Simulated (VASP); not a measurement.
Here is a VASP 6.6.1 calculation.

The input INCAR:

```
PREC = Accurate ; ENCUT = 600
EDIFF = 1E-6 ; ISMEAR = 0
SIGMA = 0.05 ; LREAL = F
LASPH = T ; NELM = 120
ALGO = Normal ; ISIF = 2
LWAVE = F ; LCHARG = T
GGA = PE ; LELF = T
LVHAR = T ; NBANDS = 10
GGA_COMPAT = F
```

KPOINTS

```
regular mesh
0
Gamma
  18 18 18
```

POSCAR

```
Os
1.0
    0.0000000000      1.9278290434      1.9278290434
    1.9278290434      0.0000000000      1.9278290434
    1.9278290434      1.9278290434      0.0000000000
Os
1
Direct
    0.0000000000      0.0000000000      0.0000000000
```

Potentials or basis: VASP PAW PBE potentials, release 64 (Os).

Launch:

```sh
$ cat potpaw_PBE.64/Os/POTCAR > POTCAR
$ mpirun -np 1 vasp_std > vasp.out
```

(1) Estimate the band gap on the k mesh.

(2) What does it give for the pressure?

Results:

(1) zero (bands 4 and 5 overlap by 3.68 eV).

(2) 0.0 GPa.

Caveat: spin-orbit coupling is left out, which moves the levels of the heavy elements.

The PBE single point behind this took 15 s of wall time on one MPI rank of Intel Xeon Platinum 8375C (Ice Lake). The host was shared with other jobs, which can slow a run.
